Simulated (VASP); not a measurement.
# AlO (Pm-3m) in VASP: single point with PBEsol

Aim: the single point of AlO with PBEsol.

All numbers are computed with VASP 6.6.1; they aren't measurements. Logs are shortened: lines on timing, memory, paths and dates and some standing lists are left out, and cuts for length are marked.

### 1 The cell of the first run

The structure is cubic, space group Pm-3m (No. 221). The conventional cell has a = 2.811 Å, b = 2.811 Å, c = 2.811 Å, α = 90.00°, β = 90.00°, γ = 90.00°. Al (site symmetry m-3m) has 8 O at 2.43 Å and 6 Al at 2.81 Å within 3.2 Å. O (site symmetry m-3m) has 8 Al at 2.43 Å and 6 O at 2.81 Å within 3.2 Å.

### 2 Single point, PBEsol

Input file INCAR:

```
PREC     = Accurate       # precision mode
ENCUT    = 600            # plane-wave cutoff, eV
EDIFF    = 1E-6           # SCF threshold, eV
ISMEAR   = 0              # smearing method
SIGMA    = 0.0941         # smearing width, eV
LREAL    = False          # projectors in reciprocal space
LASPH    = True           # aspherical terms in the spheres
NELM     = 120            # most SCF steps
ALGO     = Normal         # electronic algorithm
ISIF     = 2              # what is computed and relaxed
LWAVE    = False          # write WAVECAR
LCHARG   = True           # write CHGCAR
GGA      = PS             # functional
LELF     = True           # ELF
LVHAR    = True         
NBANDS   = 12             # bands
GGA_COMPAT= False
```

Input file KPOINTS:

```
regular mesh
0
Gamma
  12 12 12
```

Input file POSCAR:

```
AlO
1.0
    2.8114940000      0.0000000000      0.0000000000
    0.0000000000      2.8114940000      0.0000000000
    0.0000000000      0.0000000000      2.8114940000
Al O
1 1
Direct
    0.5000000000      0.5000000000      0.5000000000
    0.0000000000      0.0000000000      0.0000000000
```

Potentials or basis: VASP PAW PBE potentials, release 64 (Al, O).

Command:

```bash
$ cat potpaw_PBE.64/Al/POTCAR potpaw_PBE.64/O/POTCAR > POTCAR
$ mpirun -np 1 vasp_std > vasp.out
```

OUTCAR:

```text
PREC = Accurate
   ENCUT = 600
   EDIFF = 1E-6
   ISMEAR = 0
   LREAL = False
   LASPH = True
   NELM = 120
   ISIF = 2
   GGA = PS

 ion  position               nearest neighbor table
   1  0.500  0.500  0.500-   2 2.43   2 2.43   2 2.43   2 2.43   2 2.43   2 2.43   2 2.43   2 2.43

   2  0.000  0.000  0.000-   1 2.43   1 2.43   1 2.43   1 2.43   1 2.43   1 2.43   1 2.43   1 2.43

  LATTYP: Found a simple cubic cell.
 ALAT       =     2.8114940000

  Lattice vectors:

 A1 = (   2.8114940000,   0.0000000000,   0.0000000000)
 A2 = (   0.0000000000,   2.8114940000,   0.0000000000)
 A3 = (   0.0000000000,   0.0000000000,   2.8114940000)

Analysis of symmetry for initial positions (statically):
=====================================================================
 Subroutine PRICEL returns:
 Original cell was already a primitive cell.

 Routine SETGRP: Setting up the symmetry group for a
 simple cubic supercell.

 Subroutine GETGRP returns: Found 48 space group operations
 (whereof 48 operations were pure point group operations)
 out of a pool of 48 trial point group operations.

The static configuration has the point symmetry O_h .

Analysis of symmetry for dynamics (positions and initial velocities):
=====================================================================
 Subroutine PRICEL returns:
 Original cell was already a primitive cell.

 Routine SETGRP: Setting up the symmetry group for a
 simple cubic supercell.

 Subroutine GETGRP returns: Found 48 space group operations
 (whereof 48 operations were pure point group operations)
 out of a pool of 48 trial point group operations.

The dynamic configuration has the point symmetry O_h .

 Subroutine INISYM returns: Found 48 space group operations
 (whereof 48 operations are pure point group operations),
 and found     1 'primitive' translations

----------------------------------------------------------------------------------------

                                     Primitive cell

  volume of cell :      22.2235

  direct lattice vectors                    reciprocal lattice vectors
     2.811494000  0.000000000  0.000000000     0.355682779  0.000000000  0.000000000
     0.000000000  2.811494000  0.000000000     0.000000000  0.355682779  0.000000000
     0.000000000  0.000000000  2.811494000     0.000000000  0.000000000  0.355682779

  length of vectors
     2.811494000  2.811494000  2.811494000     0.355682779  0.355682779  0.355682779

  position of ions in fractional coordinates (direct lattice)
     0.500000000  0.500000000  0.500000000
     0.000000000  0.000000000  0.000000000

  ion indices of the primitive-cell ions
   primitive index   ion index
                 1           1
                 2           2

----------------------------------------------------------------------------------------

 KPOINTS: regular mesh

Automatic generation of k-mesh.
 Grid dimensions read from file:
 generate k-points for:   12   12   12

 Generating k-lattice:

  Cartesian coordinates                     Fractional coordinates (reciprocal lattice)
     0.029640232  0.000000000  0.000000000     0.083333333  0.000000000  0.000000000
     0.000000000  0.029640232  0.000000000     0.000000000  0.083333333  0.000000000
     0.000000000  0.000000000  0.029640232     0.000000000  0.000000000  0.083333333

  Length of vectors
     0.029640232  0.029640232  0.029640232

  Shift w.r.t. Gamma in fractional coordinates (k-lattice)
     0.000000000  0.000000000  0.000000000

 Subroutine IBZKPT returns following result:
 ===========================================

 Found     84 irreducible k-points:

 Following reciprocal coordinates:
            Coordinates               Weight
  0.000000  0.000000  0.000000      1.000000
  0.083333  0.000000  0.000000      6.000000
  0.166667  0.000000  0.000000      6.000000
  0.250000  0.000000  0.000000      6.000000
  0.333333  0.000000  0.000000      6.000000
  0.416667  0.000000  0.000000      6.000000
[... 16 lines left out ...]
  0.333333  0.333333  0.000000     12.000000
  0.416667  0.333333  0.000000     24.000000
 [... further k-points ...]
   k-points           NKPTS =     84   k-points in BZ     NKDIM =     84   number of bands    NBANDS=     12
   number of dos      NEDOS =    301   number of ions     NIONS =      2
   total plane-waves  NPLWV =  13824
   dimension x,y,z NGX =    24 NGY =   24 NGZ =   24
   dimension x,y,z NGXF=    48 NGYF=   48 NGZF=   48
   ions per type =               1   1
   NGX,Y,Z   is equivalent  to a cutoff of  14.19, 14.19, 14.19 a.u.
   NGXF,Y,Z  is equivalent  to a cutoff of  28.38, 28.38, 28.38 a.u.
 SYSTEM =  unknown system
   PREC   = accura    normal or accurate (medium, high low for compatibility)
   ISTART =      0    job   : 0-new  1-cont  2-samecut
   ICHARG =      2    charge: 1-file 2-atom 10-const
   ISPIN  =      1    spin polarized calculation?
   LNONCOLLINEAR =      F non collinear calculations
   LSORBIT =      F    spin-orbit coupling
   LASPH  =      T    aspherical Exc in radial PAW
   ENCUT  =  600.0 eV  44.10 Ry    6.64 a.u.   5.62  5.62  5.62*2*pi/ulx,y,z
   NELM   =    120;   NELMIN=  2; NELMDL= -5     # of ELM steps
   EDIFF  = 0.1E-05   stopping-criterion for ELM
   LREAL  =      F    real-space projection
[... 7 lines left out ...]
   TEBEG  =    0.0;   TEEND  =   0.0 temperature during run
   PSTRESS=    0.0 pullay stress
   NELECT =       9.0000    total number of electrons
   NUPDOWN=      -1.0000    fix difference up-down
   EMIN   =  10.00;   EMAX   =-10.00  energy-range for DOS
   EFERMI =   0.00;   METHOD = LEGACY
   ISMEAR =     0;   SIGMA  =   0.09  broadening in eV -4-tet -1-fermi 0-gaus
   EFERMI_NEDOS =   21; number of points for ismear=-14 and -15
   IALGO  =     38    algorithm
   IMIX   =      4    mixing-type and parameters
     AMIX     =   0.40;   BMIX     =  1.00
     AMIX_MAG =   1.60;   BMIX_MAG =  1.00
  volume/ion in A,a.u.               =      11.11        74.99
  Fermi-wavevector in a.u.,A,eV,Ry     =   1.211207  2.288850 19.960064  1.467023
  Thomas-Fermi vector in A             =   2.346730
   LORBIT       =      0    0 simple, 1 ext, 2 COOP (PROOUT), +10 PAW based schemes
   GGA     = PS    functional components
   LHFCALC =     F    Hartree Fock is set to
   AEXX    =    0.0000 exact exchange contribution
   IVDW    =     0    specifies the selected vdW correction
   LEPSILON=     F    determine dielectric tensor
   LRPA    =     F    only Hartree local field effects (RPA)
 non-spin polarized calculation
 Gauss-broadening in eV      SIGMA  =   0.09
  energy-cutoff  :      600.00
  volume of cell :       22.22
 maximum number of plane-waves:       768
 NGX is ok and might be reduce to    24

 number of electron       9.0000006 magnetization

 Free energy of the ion-electron system (eV)
  ---------------------------------------------------
  ext. energy  EPLUGINS =         0.00000000
  ---------------------------------------------------
  free energy    TOTEN  =       -10.77168234 eV

  energy without entropy =      -10.76577925  energy(sigma->0) =      -10.76873080

 E-fermi :   8.4454     XC(G=0): -11.1999

 val. band max:        8.4165129633   @ k =   0.2500   0.1667   0.1667
 cond. band min:       8.4455997516   @ k =   0.4167   0.3333   0.2500
 fundamental gap:      0.0290867883
 Fermi energy:         8.4454066144

 k-point     1 :       0.0000    0.0000    0.0000
  band No.  band energies     occupation
      1     -12.1565      2.00000
      2       3.4834      2.00000
      3       4.3174      2.00000
      4       4.3174      2.00000
      5       4.3174      2.00000
      6      14.1863      0.00000
      7      14.1863      0.00000
      8      19.1474      0.00000
      9      19.1474      0.00000
     10      19.1474      0.00000
     11      28.4334      0.00000
     12      28.4334      0.00000

 k-point     2 :       0.0833    0.0000    0.0000
  band No.  band energies     occupation
      1     -12.1009      2.00000
      2       2.7334      2.00000
      3       4.3509      2.00000
      4       4.3509      2.00000
      5       4.9292      2.00000
      6      14.0556      0.00000
      7      14.3046      0.00000
      8      19.0823      0.00000
      9      19.0823      0.00000
     10      19.4930      0.00000
     11      27.8934      0.00000
     12      27.8935      0.00000

 k-point     3 :       0.1667    0.0000    0.0000
  band No.  band energies     occupation
      1     -11.9434      2.00000
      2       1.6061      2.00000
      3       4.4443      2.00000
      4       4.4443      2.00000
      5       5.7280      2.00000
      6      13.6092      0.00000
      7      14.6556      0.00000
      8      18.8899      0.00000
      9      18.8899      0.00000
     10      20.5444      0.00000
     11      26.8598      0.00000
     12      26.8598      0.00000
[... 286 lines left out ...]
 k-point    23 :       0.3333    0.3333    0.0000
  band No.  band energies     occupation
      1     -10.9016      2.00000
      2       0.4135      2.00000
      3       1.5693      2.00000
      4       5.0719      2.00000
      5       8.3854      1.63307
      6      11.3768      0.00000
      7      13.4757      0.00000
      8      19.0946      0.00000
      9      19.2065      0.00000
     10      22.5007      0.00000
     11      22.7764      0.00000
     12      25.9881      0.00000

 k-point    24 :       0.4167    0.3333    0.0000
  band No.  band energies     occupation
      1     -10.7458      2.00000
      2       0.2524      2.00000
      3       1.5539      2.00000
      4       5.1653      2.00000
      5       7.7816      2.00000
      6      11.7252      0.00000
      7      13.4097      0.00000
      8      18.2864      0.00000
      9      19.4674      0.00000
     10      22.4805      0.00000
     11      23.4243      0.00000
     12      25.0021      0.00000

 [... further k-points ...]
[... 5 lines left out ...]
  --------------------------------------------------------------------------------------
  -------------------------------------------------------------------------------------
  Total       -1.3546101     -1.3546101     -1.3546101     -0.0000000     -0.0000000     -0.0000000
  in kB      -97.6592562    -97.6592562    -97.6592562     -0.0000000     -0.0000000     -0.0000000
  external PRESSURE =     -97.6592562 kB  Pullay stress =       0.0000000 kB

 VOLUME and BASIS-vectors are now :
 -----------------------------------------------------------------------------
  energy-cutoff  :      600.00
  volume of cell :       22.22
      direct lattice vectors                 reciprocal lattice vectors
     2.811494000  0.000000000  0.000000000     0.355682779  0.000000000  0.000000000
     0.000000000  2.811494000  0.000000000     0.000000000  0.355682779  0.000000000
     0.000000000  0.000000000  2.811494000     0.000000000  0.000000000  0.355682779

 POSITION                                       TOTAL-FORCE (eV/Angst)
 -----------------------------------------------------------------------------------
      1.40575      1.40575      1.40575         0.000000      0.000000      0.000000
      0.00000      0.00000      0.00000         0.000000      0.000000      0.000000
 -----------------------------------------------------------------------------------
    total drift:                                0.000000      0.000000      0.000000

  FREE ENERGIE OF THE ION-ELECTRON SYSTEM (eV)
  ---------------------------------------------------
  free  energy   TOTEN  =       -10.7716823448 eV

  energy  without entropy=      -10.7657792527  energy(sigma->0) =      -10.76873080
```

Wall time 13 s (1 thread of Intel Xeon 8259CL, shared host); peak memory 0.15 GiB.

What came out:

- Free energy: -10.7717 eV
- Pressure: -9.8 GPa
- Band gap on the k mesh: zero (an odd number of electrons rules out a gap without spin polarisation)

Levels at points of the mesh, in eV from the Fermi level:
```tsv
k point	band 2	band 3	band 4	band 5	band 6	band 7	band 8	band 9
(0.00, 0.00, 0.00)	-4.96	-4.13	-4.13	-4.13	5.74	5.74	10.70	10.70
(0.50, 0.00, 0.00)	-9.77	-3.59	-3.59	0.11	2.06	8.67	9.44	9.44
(0.50, 0.50, 0.00)	-7.54	-7.54	-3.12	-2.35	4.85	4.85	7.89	13.07
(0.50, 0.50, 0.50)	-6.03	-6.03	-6.03	0.75	0.75	0.75	4.10	12.37
```

Caveat: the cell stands under tension; the PAW data sets were made with another functional, which shifts forces and pressure a little; an odd number of electrons without spin polarisation forces a metal; a magnetic or distorted state may lie lower.

The gap in the log of VASP goes by the Fermi energy; the results here count the filled bands.